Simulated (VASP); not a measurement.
# InSe (P6_3/mmc) in VASP: single point with PBE

Aim: the single point of InSe with PBE.

Program: VASP 6.6.1. These are calculated values, not measurements. Logs are shortened: lines on timing, memory, paths and dates and some standing lists are left out, and cuts for length are marked.

### Step 1. The cell of the first run

It takes space group P6_3/mmc (No. 194, hexagonal). The conventional cell has a = 4.018 Å, b = 4.018 Å, c = 16.926 Å, α = 90.00°, β = 90.00°, γ = 120.00°. In (site symmetry 3m) has 3 Se at 2.64 Å and 1 In at 2.79 Å within 3.5 Å. Se (site symmetry 3m) has 3 In at 2.64 Å within 3.5 Å.

### Step 2. Single point, PBE

File INCAR:

```
ALGO     = Normal         # electronic algorithm
EDIFF    = 1E-7           # SCF threshold, eV
ENCUT    = 520            # plane-wave cutoff, eV
GGA      = PE             # functional
ISIF     = 2              # what is computed and relaxed
ISMEAR   = 0              # smearing method
LASPH    = T              # aspherical terms in the spheres
LCHARG   = T              # write CHGCAR
LELF     = T              # ELF
LREAL    = F              # projectors in reciprocal space
LVHAR    = T            
LWAVE    = F              # write WAVECAR
NBANDS   = 48             # bands
NELM     = 80             # most SCF steps
PREC     = Accurate       # precision mode
SIGMA    = 0.01           # smearing width, eV
```

File KPOINTS:

```
k-points
0
Gamma
  12 12 2
```

File POSCAR:

```
InSe
1.0
    4.0181119420      0.0000000000      0.0000000000
   -2.0090559710      3.4797870170      0.0000000000
    0.0000000000      0.0000000000     16.9256134633
In Se
4 4
Direct
    0.3333333333      0.6666666667      0.1677023254
    0.6666666667      0.3333333333      0.6677023254
    0.3333333333      0.6666666667      0.3322976746
    0.6666666667      0.3333333333      0.8322976746
    0.3333333333      0.6666666667      0.5927860086
    0.6666666667      0.3333333333      0.0927860086
    0.3333333333      0.6666666667      0.9072139914
    0.6666666667      0.3333333333      0.4072139914
```

Potentials or basis: VASP PAW PBE potentials, release 64 (In_d, Se).

Command:

```
$ cat potpaw_PBE.64/In_d/POTCAR potpaw_PBE.64/Se/POTCAR > POTCAR
$ mpirun -np 1 vasp_std > vasp.out
```

OUTCAR:

```text
EDIFF = 1E-7
   ENCUT = 520
   GGA = PE
   ISIF = 2
   ISMEAR = 0
   LASPH = T
   LREAL = F
   NELM = 80
   PREC = Accurate

 ion  position               nearest neighbor table
   1  0.333  0.667  0.168-   6 2.64   6 2.64   6 2.64   3 2.79
   2  0.667  0.333  0.668-   5 2.64   5 2.64   5 2.64   4 2.79
   3  0.333  0.667  0.332-   8 2.64   8 2.64   8 2.64   1 2.79
   4  0.667  0.333  0.832-   7 2.64   7 2.64   7 2.64   2 2.79
   5  0.333  0.667  0.593-   2 2.64   2 2.64   2 2.64
   6  0.667  0.333  0.093-   1 2.64   1 2.64   1 2.64
   7  0.333  0.667  0.907-   4 2.64   4 2.64   4 2.64
   8  0.667  0.333  0.407-   3 2.64   3 2.64   3 2.64

  LATTYP: Found a hexagonal cell.
 ALAT       =     4.0181119420
 C/A-ratio  =     4.2123299967

  Lattice vectors:

 A1 = (   4.0181119420,   0.0000000000,   0.0000000000)
 A2 = (  -2.0090559710,   3.4797870170,   0.0000000000)
 A3 = (   0.0000000000,   0.0000000000,  16.9256134633)

Analysis of symmetry for initial positions (statically):
=====================================================================
 Subroutine PRICEL returns:
 Original cell was already a primitive cell.

 Routine SETGRP: Setting up the symmetry group for a
 hexagonal supercell.

 Subroutine GETGRP returns: Found 24 space group operations
 (whereof 12 operations were pure point group operations)
 out of a pool of 24 trial point group operations.

The static configuration has the point symmetry D_3d.
 The point group associated with its full space group is D_6h.

Analysis of symmetry for dynamics (positions and initial velocities):
=====================================================================
 Subroutine PRICEL returns:
 Original cell was already a primitive cell.

 Routine SETGRP: Setting up the symmetry group for a
 hexagonal supercell.

 Subroutine GETGRP returns: Found 24 space group operations
 (whereof 12 operations were pure point group operations)
 out of a pool of 24 trial point group operations.

The dynamic configuration has the point symmetry D_3d.
 The point group associated with its full space group is D_6h.

 Subroutine INISYM returns: Found 24 space group operations
 (whereof 12 operations are pure point group operations),
 and found     1 'primitive' translations

----------------------------------------------------------------------------------------

                                     Primitive cell

  volume of cell :     236.6569

  direct lattice vectors                    reciprocal lattice vectors
     4.018111942  0.000000000  0.000000000     0.248873106  0.143686955  0.000000000
    -2.009055971  3.479787017  0.000000000     0.000000000  0.287373910  0.000000000
     0.000000000  0.000000000 16.925613463     0.000000000  0.000000000  0.059082053

  length of vectors
     4.018111942  4.018111942 16.925613463     0.287373910  0.287373910  0.059082053

  position of ions in fractional coordinates (direct lattice)
     0.333333333  0.666666667  0.167702325
     0.666666667  0.333333333  0.667702325
     0.333333333  0.666666667  0.332297675
     0.666666667  0.333333333  0.832297675
     0.333333333  0.666666667  0.592786009
     0.666666667  0.333333333  0.092786009
     0.333333333  0.666666667  0.907213991
     0.666666667  0.333333333  0.407213991

  ion indices of the primitive-cell ions
   primitive index   ion index
                 1           1
                 2           2
                 3           3
                 4           4
                 5           5
                 6           6
                 7           7
                 8           8

----------------------------------------------------------------------------------------

 KPOINTS: k-points

Automatic generation of k-mesh.
 Grid dimensions read from file:
 generate k-points for:   12   12    2

 Generating k-lattice:

  Cartesian coordinates                     Fractional coordinates (reciprocal lattice)
     0.020739426  0.011973913  0.000000000     0.083333333  0.000000000  0.000000000
     0.000000000  0.023947826  0.000000000     0.000000000  0.083333333  0.000000000
     0.000000000  0.000000000  0.029541027     0.000000000  0.000000000  0.500000000

  Length of vectors
     0.023947826  0.023947826  0.029541027

  Shift w.r.t. Gamma in fractional coordinates (k-lattice)
     0.000000000  0.000000000  0.000000000

 Subroutine IBZKPT returns following result:
 ===========================================

 Found     38 irreducible k-points:

 Following reciprocal coordinates:
            Coordinates               Weight
  0.000000  0.000000  0.000000      1.000000
  0.083333  0.000000  0.000000      6.000000
  0.166667  0.000000  0.000000      6.000000
  0.250000  0.000000  0.000000      6.000000
  0.333333  0.000000  0.000000      6.000000
  0.416667  0.000000  0.000000      6.000000
[... 16 lines left out ...]
  0.250000  0.000000  0.500000      6.000000
  0.333333  0.000000  0.500000      6.000000
 [... further k-points ...]
   k-points           NKPTS =     38   k-points in BZ     NKDIM =     38   number of bands    NBANDS=     48
   number of dos      NEDOS =    301   number of ions     NIONS =      8
   total plane-waves  NPLWV = 113400
   dimension x,y,z NGX =    30 NGY =   30 NGZ =  126
   dimension x,y,z NGXF=    60 NGYF=   60 NGZF=  252
   ions per type =               4   4
   NGX,Y,Z   is equivalent  to a cutoff of  12.41, 12.41, 12.38 a.u.
   NGXF,Y,Z  is equivalent  to a cutoff of  24.82, 24.82, 24.75 a.u.
 SYSTEM =  unknown system
   PREC   = accura    normal or accurate (medium, high low for compatibility)
   ISTART =      0    job   : 0-new  1-cont  2-samecut
   ICHARG =      2    charge: 1-file 2-atom 10-const
   ISPIN  =      1    spin polarized calculation?
   LNONCOLLINEAR =      F non collinear calculations
   LSORBIT =      F    spin-orbit coupling
   LASPH  =      T    aspherical Exc in radial PAW
   ENCUT  =  520.0 eV  38.22 Ry    6.18 a.u.   7.47  7.47 31.47*2*pi/ulx,y,z
   NELM   =     80;   NELMIN=  2; NELMDL= -5     # of ELM steps
   EDIFF  = 0.1E-06   stopping-criterion for ELM
   LREAL  =      F    real-space projection
   EDIFFG = 0.1E-05   stopping-criterion for IOM
   NSW    =      0    number of steps for IOM
   IBRION =     -1    ionic relax: 0-MD 1-quasi-New 2-CG
   NFREE  =      0    steps in history (QN), initial steepest desc. (CG)
   ISIF   =      2    stress and relaxation
   ISYM   =      2    0-nonsym 1-usesym 2-fastsym
   POTIM  = 0.5000    time-step for ionic-motion
   TEBEG  =    0.0;   TEEND  =   0.0 temperature during run
   PSTRESS=    0.0 pullay stress
   NELECT =      76.0000    total number of electrons
   NUPDOWN=      -1.0000    fix difference up-down
   EMIN   =  10.00;   EMAX   =-10.00  energy-range for DOS
   EFERMI =   0.00;   METHOD = LEGACY
   ISMEAR =     0;   SIGMA  =   0.01  broadening in eV -4-tet -1-fermi 0-gaus
   EFERMI_NEDOS =   21; number of points for ismear=-14 and -15
   IALGO  =     38    algorithm
   IMIX   =      4    mixing-type and parameters
     AMIX     =   0.40;   BMIX     =  1.00
     AMIX_MAG =   1.60;   BMIX_MAG =  1.00
  volume/ion in A,a.u.               =      29.58       199.63
  Fermi-wavevector in a.u.,A,eV,Ry     =   1.121088  2.118549 17.100320  1.256838
  Thomas-Fermi vector in A             =   2.257739
   LORBIT       =      0    0 simple, 1 ext, 2 COOP (PROOUT), +10 PAW based schemes
   GGA     = PE    functional components
   LHFCALC =     F    Hartree Fock is set to
   AEXX    =    0.0000 exact exchange contribution
   IVDW    =     0    specifies the selected vdW correction
   LEPSILON=     F    determine dielectric tensor
   LRPA    =     F    only Hartree local field effects (RPA)
 non-spin polarized calculation
 Gauss-broadening in eV      SIGMA  =   0.01
  energy-cutoff  :      520.00
  volume of cell :      236.66
 maximum number of plane-waves:      6418
 NGX is ok and might be reduce to    30

 number of electron      75.9999991 magnetization

 Free energy of the ion-electron system (eV)
  ---------------------------------------------------
  ext. energy  EPLUGINS =         0.00000000
  ---------------------------------------------------
  free energy    TOTEN  =       -28.31441509 eV

  energy without entropy =      -28.31441509  energy(sigma->0) =      -28.31441509

 E-fermi :   4.0650     XC(G=0):  -8.8400

 val. band max:        3.9653851661   @ k =   0.0000   0.0000   0.0000
 cond. band min:       4.4016475086   @ k =   0.0000   0.0000   0.0000
 fundamental gap:      0.4362623425
 Fermi energy:         4.0649867955

 k-point     1 :       0.0000    0.0000    0.0000
  band No.  band energies     occupation
      1     -10.8179      2.00000
      2     -10.8175      2.00000
      3     -10.6289      2.00000
      4     -10.6289      2.00000
      5     -10.6286      2.00000
      6     -10.6286      2.00000
[... 40 lines left out ...]
     47       9.2294      0.00000
     48       9.4119      0.00000

 k-point     2 :       0.0833    0.0000    0.0000
  band No.  band energies     occupation
      1     -10.8179      2.00000
      2     -10.8176      2.00000
      3     -10.6560      2.00000
      4     -10.6529      2.00000
      5     -10.6277      2.00000
      6     -10.6274      2.00000
[... 40 lines left out ...]
     47       9.0244      0.00000
     48       9.3199      0.00000

 k-point     3 :       0.1667    0.0000    0.0000
  band No.  band energies     occupation
      1     -10.8234      2.00000
      2     -10.8228      2.00000
      3     -10.7130      2.00000
      4     -10.7053      2.00000
      5     -10.6532      2.00000
      6     -10.6437      2.00000
[... 40 lines left out ...]
     47       8.5111      0.00000
     48       8.8663      0.00000

 k-point     4 :       0.2500    0.0000    0.0000
  band No.  band energies     occupation
      1     -10.8536      2.00000
      2     -10.8490      2.00000
      3     -10.7502      2.00000
      4     -10.7442      2.00000
      5     -10.7315      2.00000
      6     -10.7201      2.00000
[... 958 lines left out ...]
     47       8.6395      0.00000
     48       8.6395      0.00000

 k-point    23 :       0.2500    0.0000    0.5000
  band No.  band energies     occupation
      1     -10.8513      2.00000
      2     -10.8513      2.00000
      3     -10.7481      2.00000
      4     -10.7481      2.00000
      5     -10.7248      2.00000
      6     -10.7248      2.00000
[... 40 lines left out ...]
     47       8.5897      0.00000
     48       8.5897      0.00000

 k-point    24 :       0.3333    0.0000    0.5000
  band No.  band energies     occupation
      1     -10.8980      2.00000
      2     -10.8980      2.00000
      3     -10.7894      2.00000
      4     -10.7894      2.00000
      5     -10.7550      2.00000
      6     -10.7550      2.00000
[... 40 lines left out ...]
     47       8.5803      0.00000
     48       8.5803      0.00000

 [... further k-points ...]

------------------------ aborting loop because EDIFF is reached ----------------------------------------

  FORCE on cell =-STRESS in cart. coord.  units (eV):
  Direction    XX          YY          ZZ          XY          YZ          ZX
  --------------------------------------------------------------------------------------
  -------------------------------------------------------------------------------------
  Total        3.6797925      3.6797925      3.5364677      0.0000000      0.0000000     -0.0000000
  in kB       24.9123557     24.9123557     23.9420410      0.0000000      0.0000000     -0.0000000
  external PRESSURE =      24.5889175 kB  Pullay stress =       0.0000000 kB

 VOLUME and BASIS-vectors are now :
 -----------------------------------------------------------------------------
  energy-cutoff  :      520.00
  volume of cell :      236.66
      direct lattice vectors                 reciprocal lattice vectors
     4.018111942  0.000000000  0.000000000     0.248873106  0.143686955  0.000000000
    -2.009055971  3.479787017  0.000000000     0.000000000  0.287373910  0.000000000
     0.000000000  0.000000000 16.925613463     0.000000000  0.000000000  0.059082053

 POSITION                                       TOTAL-FORCE (eV/Angst)
 -----------------------------------------------------------------------------------
     -0.00000      2.31986      2.83846         0.000000      0.000000      0.131010
      2.00906      1.15993     11.30127        -0.000000      0.000000      0.131010
     -0.00000      2.31986      5.62434         0.000000     -0.000000     -0.131010
      2.00906      1.15993     14.08715        -0.000000     -0.000000     -0.131010
     -0.00000      2.31986     10.03327        -0.000000      0.000000     -0.210396
      2.00906      1.15993      1.57046         0.000000      0.000000     -0.210396
     -0.00000      2.31986     15.35515        -0.000000     -0.000000      0.210396
      2.00906      1.15993      6.89235         0.000000      0.000000      0.210396
 -----------------------------------------------------------------------------------
    total drift:                               -0.000000      0.000000      0.000000

  FREE ENERGIE OF THE ION-ELECTRON SYSTEM (eV)
  ---------------------------------------------------
  free  energy   TOTEN  =       -28.3144150877 eV

  energy  without entropy=      -28.3144150877  energy(sigma->0) =      -28.31441509
```

Wall time 10 min (1 thread of Intel Xeon 8481C, shared host); peak memory 0.54 GiB.

Results:

```
Free energy            : -28.3144 eV
Pressure               : 2.5 GPa
Largest force          : 0.210 eV/Å
Band gap on the k mesh : 0.44 eV
```

Forces on the atoms (eV/Å):
```
In   0.000  0.000  0.131
In   0.000  0.000  0.131
In   0.000  0.000 -0.131
In   0.000  0.000 -0.131
Se   0.000  0.000 -0.210
Se   0.000  0.000 -0.210
Se   0.000  0.000  0.210
Se   0.000  0.000  0.210
```

Levels at points of the mesh, in eV from the valence-band top:
```
           k point  band 34  band 35  band 36  band 37  band 38  band 39  band 40  band 41  band 42  band 43
(0.00, 0.00, 0.00)    -1.20    -1.20    -1.12    -1.12     0.00     0.44     1.66     2.11     2.14     4.24
(0.50, 0.00, 0.00)    -2.22    -2.09    -2.03    -2.00    -1.37     1.23     1.27     1.91     1.97     3.38
(0.00, 0.00, 0.50)    -1.15    -1.15    -1.15    -0.86    -0.86     1.21     1.21     2.13     2.13     4.30
(0.50, 0.00, 0.50)    -2.29    -2.10    -2.10    -1.68    -1.68     1.51     1.51     1.64     1.64     3.57
```

Caveat: spin-orbit coupling is left out, which moves the levels of the heavy elements; this functional lacks dispersion, which binds layers or chains, so the pressure and a relaxed spacing across them are unreliable.
